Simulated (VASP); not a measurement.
Crystal: PtICl.

```xyz
3
Lattice="4.8083 0.0000 0.0000 -2.4041 4.1641 0.0000 0.0000 0.0000 4.7603" Properties=species:S:1:pos:R:3 pbc="T T T"
Pt    0.0000    2.7761    2.3801
I     0.0000    0.0000    0.0000
Cl    2.4041    1.3880    2.3801
```

The cell was generated, and may not be a known phase.

```yaml
Program: VASP 6.6.1
Task: relaxation of cell and atoms
Functional: PBE
Potentials_or_basis: VASP PAW PBE potentials, release 64 (Pt, I, Cl)
Cutoff: 500 eV
k_mesh: 4 × 4 × 3
Occupations: gaussian, width 0.15 eV
Spin: no spin polarisation
```

At the start: pressure -7.3 GPa; volume 31.77 Å³/atom.

Problem. How do energy, volume and symmetry change on relaxing?

Solution. Over 10 steps the energy falls by 277.4 meV/atom and the volume is 25.59 Å³/atom (-19.4 %); space group P-6m2 (No. 187, to 0.1 Å) before and after.

The path:
```
step  energy change (eV)  largest force (eV/Å)  pressure (GPa)  volume (Å³)
   1              0.0000                0.0000           -7.33        95.31
   2             -0.7441                0.0000           -2.09        76.55
   3             -0.7751                0.0000            0.24        73.29
   4             -0.7752                0.0000            0.58        72.89
   5             -0.7910                0.0000            0.54        73.33
   6             -0.8228                0.0000            0.61        74.56
   7             -0.8050                0.0000            1.71        76.54
   8             -0.8289                0.0000            0.88        75.44
   9             -0.8221                0.0000           -1.36        79.19
  10             -0.8322                0.0000            0.00        76.77
```

Final structure:
```yaml
crystal:
  lattice:
    - [4.18535, 0.00000, 0.00000]
    - [-2.09267, 3.62462, 0.00000]
    - [0.00000, 0.00000, 5.06078]
  atoms:
    - { symbol: Pt, position: [0.33333, 0.66667, 0.50000] }
    - { symbol: I, position: [0.00000, 0.00000, 0.00000] }
    - { symbol: Cl, position: [0.66667, 0.33333, 0.50000] }
```

Caveat: the k points lie up to 0.43 Å⁻¹ apart in the final cell, too coarse for converged energies and pressures of a metal; the volume moved by over 15 % at a fixed basis, so the end points are rough.

Cost: the PBE cell relaxation behind this (3 atoms in its input) took 2.6 min of wall time on one MPI rank of Intel Xeon 8481C. Launch command: `mpirun -np 1 vasp_std > vasp.out`. The host was shared with other jobs, which can slow a run.
